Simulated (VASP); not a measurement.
# Mn (P6_3/mmc) in VASP: notebook

Mn is run at these levels: revPBE; tasks: single point.

Everything below comes from runs of VASP 6.6.1. Logs are shortened: lines on timing, memory, paths and dates and some standing lists are left out, and cuts for length are marked.

### 1 The cell of the first run

Symmetry: P6_3/mmc, No. 194, hexagonal system. Conventional cell: a = 2.591 Å, b = 2.591 Å, c = 4.189 Å, α = 90.00°, β = 90.00°, γ = 120.00°. Mn (site symmetry -6m2) has 12 Mn at 2.57 to 2.59 Å within 3.4 Å.

### 2 Single point, revPBE (volume scaled by 1.12)

INCAR reads:

```
SYSTEM = Mn
  PREC = Accurate
  ENCUT = 520
  EDIFF = 1E-6
  ISMEAR = -1
  SIGMA = 0.1
  LREAL = .False.
  LASPH = .True.
  NELM = 60
  ALGO = Normal
  ISIF = 2
  LWAVE = .False.
  LCHARG = .False.
  GGA = RE
  NBANDS = 20
```

KPOINTS reads:

```
regular mesh
0
Gamma
  16 16 9
  0 0 0
```

POSCAR reads:

```
Mn
1.0
    2.5914240568      0.0000000000      0.0000000000
   -1.2957120284      2.2442390652      0.0000000000
    0.0000000000      0.0000000000      4.1893120387
Mn
2
Direct
    0.3333333333      0.6666666667      0.2500000000
    0.6666666667      0.3333333333      0.7500000000
```

Potentials or basis: VASP PAW PBE potentials, release 64 (Mn_pv).

On the command line:

```bash
$ cat potpaw_PBE.64/Mn_pv/POTCAR > POTCAR
$ mpirun -np 1 vasp_std > vasp.out
```

OUTCAR:

```text
SYSTEM = Mn
   PREC = Accurate
   ENCUT = 520
   EDIFF = 1E-6
   ISMEAR = -1
   LREAL = .False.
   LASPH = .True.
   NELM = 60
   ISIF = 2
   GGA = RE

 ion  position               nearest neighbor table
   1  0.333  0.667  0.250-   2 2.57   2 2.57   2 2.57   2 2.57   2 2.57   2 2.57
   2  0.667  0.333  0.750-   1 2.57   1 2.57   1 2.57   1 2.57   1 2.57   1 2.57

  LATTYP: Found a hexagonal cell.
 ALAT       =     2.5914240568
 C/A-ratio  =     1.6166061389

  Lattice vectors:

 A1 = (   2.5914240568,   0.0000000000,   0.0000000000)
 A2 = (  -1.2957120284,   2.2442390652,   0.0000000000)
 A3 = (   0.0000000000,   0.0000000000,   4.1893120387)

Analysis of symmetry for initial positions (statically):
=====================================================================
 Subroutine PRICEL returns:
 Original cell was already a primitive cell.

 Routine SETGRP: Setting up the symmetry group for a
 hexagonal supercell.

 Subroutine GETGRP returns: Found 24 space group operations
 (whereof 12 operations were pure point group operations)
 out of a pool of 24 trial point group operations.

The static configuration has the point symmetry D_3d.
 The point group associated with its full space group is D_6h.

Analysis of symmetry for dynamics (positions and initial velocities):
=====================================================================
 Subroutine PRICEL returns:
 Original cell was already a primitive cell.

 Routine SETGRP: Setting up the symmetry group for a
 hexagonal supercell.

 Subroutine GETGRP returns: Found 24 space group operations
 (whereof 12 operations were pure point group operations)
 out of a pool of 24 trial point group operations.

The dynamic configuration has the point symmetry D_3d.
 The point group associated with its full space group is D_6h.

 Subroutine INISYM returns: Found 24 space group operations
 (whereof 12 operations are pure point group operations),
 and found     1 'primitive' translations

----------------------------------------------------------------------------------------

                                     Primitive cell

  volume of cell :      24.3641

  direct lattice vectors                    reciprocal lattice vectors
     2.591424057  0.000000000  0.000000000     0.385888214  0.222792664  0.000000000
    -1.295712028  2.244239065  0.000000000     0.000000000  0.445585328  0.000000000
     0.000000000  0.000000000  4.189312039     0.000000000  0.000000000  0.238702677

  length of vectors
     2.591424057  2.591424057  4.189312039     0.445585328  0.445585328  0.238702677

  position of ions in fractional coordinates (direct lattice)
     0.333333333  0.666666667  0.250000000
     0.666666667  0.333333333  0.750000000

  ion indices of the primitive-cell ions
   primitive index   ion index
                 1           1
                 2           2

----------------------------------------------------------------------------------------

 KPOINTS: regular mesh

Automatic generation of k-mesh.
 Grid dimensions read from file:
 generate k-points for:   16   16    9

 Generating k-lattice:

  Cartesian coordinates                     Fractional coordinates (reciprocal lattice)
     0.024118013  0.013924542  0.000000000     0.062500000  0.000000000  0.000000000
     0.000000000  0.027849083  0.000000000     0.000000000  0.062500000  0.000000000
     0.000000000  0.000000000  0.026522520     0.000000000  0.000000000  0.111111111

  Length of vectors
     0.027849083  0.027849083  0.026522520

  Shift w.r.t. Gamma in fractional coordinates (k-lattice)
     0.000000000  0.000000000  0.000000000

 Subroutine IBZKPT returns following result:
 ===========================================

 Found    150 irreducible k-points:

 Following reciprocal coordinates:
            Coordinates               Weight
  0.000000  0.000000  0.000000      1.000000
  0.062500 -0.000000  0.000000      6.000000
  0.125000 -0.000000  0.000000      6.000000
  0.187500  0.000000  0.000000      6.000000
  0.250000 -0.000000  0.000000      6.000000
  0.312500 -0.000000  0.000000      6.000000
[... 16 lines left out ...]
  0.187500  0.187500  0.000000      6.000000
  0.250000  0.187500  0.000000     12.000000
 [... further k-points ...]
   k-points           NKPTS =    150   k-points in BZ     NKDIM =    150   number of bands    NBANDS=     20
   number of dos      NEDOS =    301   number of ions     NIONS =      2
   total plane-waves  NPLWV =  12800
   dimension x,y,z NGX =    20 NGY =   20 NGZ =   32
   dimension x,y,z NGXF=    40 NGYF=   40 NGZF=   64
   ions per type =               2
   NGX,Y,Z   is equivalent  to a cutoff of  12.83, 12.83, 12.70 a.u.
   NGXF,Y,Z  is equivalent  to a cutoff of  25.66, 25.66, 25.40 a.u.
 SYSTEM =  Mn
   PREC   = accura    normal or accurate (medium, high low for compatibility)
   ISTART =      0    job   : 0-new  1-cont  2-samecut
   ICHARG =      2    charge: 1-file 2-atom 10-const
   ISPIN  =      1    spin polarized calculation?
   LNONCOLLINEAR =      F non collinear calculations
   LSORBIT =      F    spin-orbit coupling
   LASPH  =      T    aspherical Exc in radial PAW
   ENCUT  =  520.0 eV  38.22 Ry    6.18 a.u.   4.82  4.82  7.79*2*pi/ulx,y,z
   NELM   =     60;   NELMIN=  2; NELMDL= -5     # of ELM steps
   EDIFF  = 0.1E-05   stopping-criterion for ELM
   LREAL  =      F    real-space projection
   EDIFFG = 0.1E-04   stopping-criterion for IOM
   NSW    =      0    number of steps for IOM
   IBRION =     -1    ionic relax: 0-MD 1-quasi-New 2-CG
   NFREE  =      0    steps in history (QN), initial steepest desc. (CG)
   ISIF   =      2    stress and relaxation
   ISYM   =      2    0-nonsym 1-usesym 2-fastsym
   POTIM  = 0.5000    time-step for ionic-motion
   TEBEG  =    0.0;   TEEND  =   0.0 temperature during run
   PSTRESS=    0.0 pullay stress
   NELECT =      26.0000    total number of electrons
   NUPDOWN=      -1.0000    fix difference up-down
   EMIN   =  10.00;   EMAX   =-10.00  energy-range for DOS
   EFERMI =   0.00;   METHOD = LEGACY
   ISMEAR =    -1;   SIGMA  =   0.10  broadening in eV -4-tet -1-fermi 0-gaus
   EFERMI_NEDOS =   21; number of points for ismear=-14 and -15
   IALGO  =     38    algorithm
   IMIX   =      4    mixing-type and parameters
     AMIX     =   0.40;   BMIX     =  1.00
     AMIX_MAG =   1.60;   BMIX_MAG =  1.00
  volume/ion in A,a.u.               =      12.18        82.21
  Fermi-wavevector in a.u.,A,eV,Ry     =   1.672948  3.161414 38.079385  2.798756
  Thomas-Fermi vector in A             =   2.758006
   LORBIT       =      0    0 simple, 1 ext, 2 COOP (PROOUT), +10 PAW based schemes
   GGA     = RE    functional components
   LHFCALC =     F    Hartree Fock is set to
   AEXX    =    0.0000 exact exchange contribution
   IVDW    =     0    specifies the selected vdW correction
   LEPSILON=     F    determine dielectric tensor
   LRPA    =     F    only Hartree local field effects (RPA)
 non-spin polarized calculation
  energy-cutoff  :      520.00
  volume of cell :       24.36
 maximum number of plane-waves:       675
 NGX is ok and might be reduce to    20
   NGX =  9   NGY =  9   NGZ = 15

 number of electron      25.9999981 magnetization

 Free energy of the ion-electron system (eV)
  ---------------------------------------------------
  ext. energy  EPLUGINS =         0.00000000
  ---------------------------------------------------
  free energy    TOTEN  =       -16.86176488 eV

  energy without entropy =      -16.74818344  energy(sigma->0) =      -16.80497416

 E-fermi :   8.8021     XC(G=0): -13.1861

 val. band max:        8.7998509281   @ k =   0.3750   0.0625   0.2222
 cond. band min:       8.8042159377   @ k =   0.3125   0.1250   0.4444
 fundamental gap:      0.0043650097
 Fermi energy:         8.8021485635

 k-point     1 :       0.0000    0.0000    0.0000
  band No.  band energies     occupation
      1     -39.3527      2.00000
      2     -38.9287      2.00000
      3     -38.9287      2.00000
      4     -38.8578      2.00000
      5     -38.8577      2.00000
      6     -38.8436      2.00000
[... 12 lines left out ...]
     19      16.7679      0.00000
     20      28.5831      0.00000

 k-point     2 :       0.0625   -0.0000    0.0000
  band No.  band energies     occupation
      1     -39.3464      2.00000
      2     -38.9426      2.00000
      3     -38.9332      2.00000
      4     -38.8722      2.00000
      5     -38.8599      2.00000
      6     -38.8461      2.00000
[... 12 lines left out ...]
     19      16.7731      0.00000
     20      28.1931      0.00000

 k-point     3 :       0.1250   -0.0000    0.0000
  band No.  band energies     occupation
      1     -39.3279      2.00000
      2     -38.9821      2.00000
      3     -38.9459      2.00000
      4     -38.9129      2.00000
      5     -38.8662      2.00000
      6     -38.8536      2.00000
[... 12 lines left out ...]
     19      16.7941      0.00000
     20      26.5672      0.00000

 k-point     4 :       0.1875    0.0000    0.0000
  band No.  band energies     occupation
      1     -39.2988      2.00000
      2     -39.0416      2.00000
      3     -38.9730      2.00000
      4     -38.9643      2.00000
      5     -38.8760      2.00000
      6     -38.8663      2.00000
[... 12 lines left out ...]
     19      16.8443      0.00000
     20      24.2303      0.00000

 k-point     5 :       0.2500   -0.0000    0.0000
  band No.  band energies     occupation
      1     -39.2617      2.00000
      2     -39.1124      2.00000
      3     -39.0424      2.00000
      4     -38.9856      2.00000
      5     -38.8880      2.00000
      6     -38.8840      2.00000
[... 12 lines left out ...]
     19      16.9248      0.00000
     20      21.8784      0.00000
[... 353 lines left out ...]
      6     -38.9533      2.00000
[... 12 lines left out ...]
     19      18.8817      0.00000
     20      19.5607      0.00000

 k-point    22 :       0.4375    0.1250    0.0000
  band No.  band energies     occupation
      1     -39.2825      2.00000
      2     -39.2016      2.00000
      3     -39.1155      2.00000
      4     -39.0688      2.00000
      5     -38.9759      2.00000
      6     -38.9566      2.00000
[... 12 lines left out ...]
     19      19.6283      0.00000
     20      20.0191      0.00000

 k-point    23 :       0.1875    0.1875    0.0000
  band No.  band energies     occupation
      1     -39.2095      2.00000
      2     -39.1464      2.00000
      3     -39.1463      2.00000
      4     -39.0085      2.00000
      5     -38.9401      2.00000
      6     -38.9123      2.00000
[... 12 lines left out ...]
     19      17.2874      0.00000
     20      20.8516      0.00000

 k-point    24 :       0.2500    0.1875    0.0000
  band No.  band energies     occupation
      1     -39.2000      2.00000
      2     -39.1695      2.00000
      3     -39.1690      2.00000
      4     -39.0415      2.00000
      5     -38.9657      2.00000
      6     -38.9370      2.00000
[... 12 lines left out ...]
     19      17.4123      0.00000
     20      19.2438      0.00000

 [... further k-points ...]
[... 5 lines left out ...]
  --------------------------------------------------------------------------------------
  -------------------------------------------------------------------------------------
  Total       -3.5241774     -3.5241774     -3.5753374     -0.0000000      0.0000000      0.0000000
  in kB     -231.7490837   -231.7490837   -235.1133529     -0.0000000      0.0000000      0.0000000
  external PRESSURE =    -232.8705068 kB  Pullay stress =       0.0000000 kB

 VOLUME and BASIS-vectors are now :
 -----------------------------------------------------------------------------
  energy-cutoff  :      520.00
  volume of cell :       24.36
      direct lattice vectors                 reciprocal lattice vectors
     2.591424057  0.000000000  0.000000000     0.385888214  0.222792664  0.000000000
    -1.295712028  2.244239065  0.000000000     0.000000000  0.445585328  0.000000000
     0.000000000  0.000000000  4.189312039     0.000000000  0.000000000  0.238702677

 POSITION                                       TOTAL-FORCE (eV/Angst)
 -----------------------------------------------------------------------------------
     -0.00000      1.49616      1.04733         0.000000      0.000000      0.000000
      1.29571      0.74808      3.14198        -0.000000     -0.000000      0.000000
 -----------------------------------------------------------------------------------
    total drift:                               -0.000000      0.000000     -0.000000

  FREE ENERGIE OF THE ION-ELECTRON SYSTEM (eV)
  ---------------------------------------------------
  free  energy   TOTEN  =       -16.8617648821 eV

  energy  without entropy=      -16.7481834361  energy(sigma->0) =      -16.80497416
```

Wall time 31 s (1 thread of AMD EPYC 9R45 (Zen 5), shared host); peak memory 0.14 GiB.

What came out:

- Free energy: -16.8618 eV
- Pressure: -23.3 GPa
- Band gap on the k mesh: zero (band 13 reaches 9.62 eV, above the bottom of band 14 at 7.99 eV)

Stress tensor (GPa, compression positive):
```
-23.17   0.00   0.00
  0.00 -23.17   0.00
  0.00   0.00 -23.51
```

Levels at points of the mesh, in eV from the Fermi level:
| k point | band 10 | band 11 | band 12 | band 13 | band 14 | band 15 | band 16 | band 17 |
| --- | --- | --- | --- | --- | --- | --- | --- | --- |
| (0.00, 0.00, 0.00) | -0.79 | -0.79 | -0.40 | -0.40 | 0.04 | 0.04 | 0.58 | 1.34 |
| (0.50, 0.00, 0.00) | -1.26 | -0.96 | -0.79 | -0.36 | 1.49 | 1.63 | 1.67 | 3.02 |

Caveat: the cell differs from its parent crystal (volume scaled by 1.12); the PAW data sets were made with another functional, which shifts forces and pressure a little; the run has no spin polarisation.

### 3 Single point, revPBE, collinear spin, antiferromagnetic start

This run uses another cell than the first one, of 10.97 Å³/atom, 0.901 times its volume.

INCAR reads:

```
PREC = Accurate
ENCUT = 520
EDIFF = 1E-6
ISMEAR = -1
SIGMA = 0.05
LREAL = False
LASPH = True
NELM = 150
ALGO = Normal
ISIF = 2
LWAVE = False
LCHARG = False
ISPIN = 2
MAGMOM = 3 -3
LORBIT = 11
LMAXMIX = 4
GGA = RE
NBANDS = 24
```

KPOINTS reads:

```
Automatic mesh
0
Gamma
  14 14 8
```

POSCAR reads:

```
Mn
1.0
    2.4990927820      0.0000000000      0.0000000000
   -1.2495463910      2.1642778356      0.0000000000
    0.0000000000      0.0000000000      4.0574458969
Mn
2
Direct
    0.3333333333      0.6666666667      0.2500000000
    0.6666666667      0.3333333333      0.7500000000
```

Potentials or basis: VASP PAW PBE potentials, release 64 (Mn_pv).

On the command line:

```bash
$ cat potpaw_PBE.64/Mn_pv/POTCAR > POTCAR
$ mpirun -np 1 vasp_std > vasp.out
```

Run time: 4.7 min. Hardware: 1 thread of AMD EPYC 7R13, shared host; peak memory 0.17 GiB.

Results (log left out):

```
Free energy                                           : -17.0463 eV
Pressure                                              : 0.3 GPa
Band gap on the k mesh                                : zero (filled and empty bands overlap)
Net moment                                            : 0.00 μB per cell
Site moments                                          : Mn +0.76, -0.76 μB
Valence electrons inside the program's atomic spheres : Mn 11.94
```

Levels at points of the mesh, in eV from the Fermi level:
Spin up:
| k point | band 10 | band 11 | band 12 | band 13 | band 14 | band 15 | band 16 | band 17 |
| --- | --- | --- | --- | --- | --- | --- | --- | --- |
| (0.00, 0.00, 0.00) | -1.04 | -0.92 | -0.31 | -0.31 | -0.04 | -0.04 | 0.64 | 1.74 |
| (0.50, 0.00, 0.00) | -1.35 | -1.14 | -0.85 | -0.37 | 1.55 | 2.00 | 2.23 | 3.49 |
| (0.00, 0.00, 0.50) | -1.24 | -1.17 | -1.17 | -0.84 | -0.84 | 0.86 | 0.86 | 1.58 |
| (0.50, 0.00, 0.50) | -2.45 | -0.23 | 0.67 | 0.70 | 0.99 | 1.60 | 2.23 | 3.08 |
Spin down:
| k point | band 10 | band 11 | band 12 | band 13 | band 14 | band 15 | band 16 | band 17 |
| --- | --- | --- | --- | --- | --- | --- | --- | --- |
| (0.00, 0.00, 0.00) | -1.04 | -0.92 | -0.31 | -0.31 | -0.04 | -0.04 | 0.64 | 1.74 |
| (0.50, 0.00, 0.00) | -1.35 | -1.14 | -0.85 | -0.37 | 1.55 | 2.00 | 2.23 | 3.49 |
| (0.00, 0.00, 0.50) | -1.24 | -1.17 | -1.17 | -0.84 | -0.84 | 0.86 | 0.86 | 1.58 |
| (0.50, 0.00, 0.50) | -2.45 | -0.23 | 0.67 | 0.70 | 0.99 | 1.60 | 2.23 | 3.08 |

Caveat: the PAW data sets were made with another functional, which shifts forces and pressure a little.

### 4 Single point, revPBE, collinear spin, antiferromagnetic start (volume scaled by 0.88)

INCAR reads:

```
SYSTEM = Mn
  PREC = Accurate
  ENCUT = 520
  EDIFF = 1E-6
  ISMEAR = -1
  SIGMA = 0.05
  LREAL = .False.
  LASPH = .True.
  NELM = 150
  ALGO = Normal
  ISIF = 2
  LWAVE = .False.
  LCHARG = .False.
  ISPIN = 2
  MAGMOM = 0.7 -0.7
  LORBIT = 11
  LMAXMIX = 4
  GGA = RE
  NBANDS = 24
```

KPOINTS reads:

```
Automatic mesh
0
Gamma
  16 16 9
  0 0 0
```

POSCAR reads:

```
Mn
1.0
    2.3948405560      0.0000000000      0.0000000000
   -1.1974202780      2.0739927596      0.0000000000
    0.0000000000      0.0000000000      3.8881853679
Mn
2
Direct
    0.3333333333      0.6666666667      0.2500000000
    0.6666666667      0.3333333333      0.7500000000
```

On the command line:

```bash
$ cat potpaw_PBE.64/Mn_pv/POTCAR > POTCAR
$ mpirun -np 1 vasp_std > vasp.out
```

Wall time 5.5 min (1 thread of AMD EPYC 7R13, shared host); peak memory 0.18 GiB.

It converged, with:

```yaml
Free_energy: -16.7559 eV
Pressure: 41.2 GPa
Band_gap_on_the_k_mesh: zero (filled and empty bands overlap)
Net_moment: 0.00 μB per cell
Valence_electrons_inside_the_program's_atomic_spheres: Mn 12.22
```

Stress tensor (GPa, compression positive):
```
41.79  0.00  0.00
 0.00 41.79  0.00
 0.00  0.00 39.94
```

Levels at points of the mesh, in eV from the Fermi level:
Spin up:
```csv
k point,band 10,band 11,band 12,band 13,band 14,band 15,band 16,band 17
"(0.00, 0.00, 0.00)",-1.12,-1.12,-0.57,-0.57,0.06,0.06,0.88,1.86
"(0.50, 0.00, 0.00)",-1.39,-1.34,-1.08,-0.48,2.12,2.27,2.37,4.13
```
Spin down:
```
           k point  band 10  band 11  band 12  band 13  band 14  band 15  band 16  band 17
(0.00, 0.00, 0.00)    -1.12    -1.12    -0.57    -0.57     0.06     0.06     0.88     1.86
(0.50, 0.00, 0.00)    -1.39    -1.34    -1.08    -0.48     2.12     2.27     2.37     4.13
```

Caveat: the cell differs from its parent crystal (volume scaled by 0.88); the PAW data sets were made with another functional, which shifts forces and pressure a little.

### 5 Single point, revPBE, collinear spin, antiferromagnetic start (volume scaled by 0.92)

INCAR reads:

```
SYSTEM = Mn
  ALGO = Normal
  EDIFF = 1E-6
  ENCUT = 520
  GGA = RE
  ISIF = 2
  ISMEAR = -1
  ISPIN = 2
  LASPH = .True.
  LCHARG = .False.
  LMAXMIX = 4
  LORBIT = 11
  LREAL = .False.
  LWAVE = .False.
  MAGMOM = 0.7 -0.7
  NBANDS = 24
  NELM = 150
  PREC = Accurate
  SIGMA = 0.05
```

KPOINTS reads:

```
k-points
0
Gamma
  16 16 9
  0 0 0
```

POSCAR reads:

```
Mn
1.0
    2.4305897154      0.0000000000      0.0000000000
   -1.2152948577      2.1049524398      0.0000000000
    0.0000000000      0.0000000000      3.9462265423
Mn
2
Direct
    0.3333333333      0.6666666667      0.2500000000
    0.6666666667      0.3333333333      0.7500000000
```

On the command line:

```bash
$ cat potpaw_PBE.64/Mn_pv/POTCAR > POTCAR
$ mpirun -np 1 vasp_std > vasp.out
```

It took 8.6 min on 1 thread of AMD EPYC 7R13, shared host; peak memory 0.18 GiB.

The run converged. Its results:

```yaml
Free_energy: -16.9309 eV
Pressure: 23.2 GPa
Band_gap_on_the_k_mesh: zero (filled and empty bands overlap)
Net_moment: 0.00 μB per cell
Valence_electrons_inside_the_program's_atomic_spheres: Mn 12.11
```

Stress tensor (GPa, compression positive):
```
23.71  0.00  0.00
 0.00 23.71  0.00
 0.00  0.00 22.15
```

Levels at points of the mesh, in eV from the Fermi level:
Spin up:
```csv
k point,band 11,band 12,band 13,band 14,band 15,band 16
"(0.00, 0.00, 0.00)",-1.04,-0.53,-0.53,0.06,0.06,0.78
"(0.50, 0.00, 0.00)",-1.25,-1.02,-0.46,1.99,2.13,2.23
```
Spin down:
```tsv
k point	band 10	band 11	band 12	band 13	band 14	band 15	band 16	band 17
(0.00, 0.00, 0.00)	-1.04	-1.04	-0.53	-0.53	0.06	0.06	0.78	1.75
(0.50, 0.00, 0.00)	-1.38	-1.25	-1.02	-0.46	1.99	2.13	2.23	3.89
```

Caveat: the cell differs from its parent crystal (volume scaled by 0.92); the PAW data sets were made with another functional, which shifts forces and pressure a little.

(Part 1 of 2 ends here.)
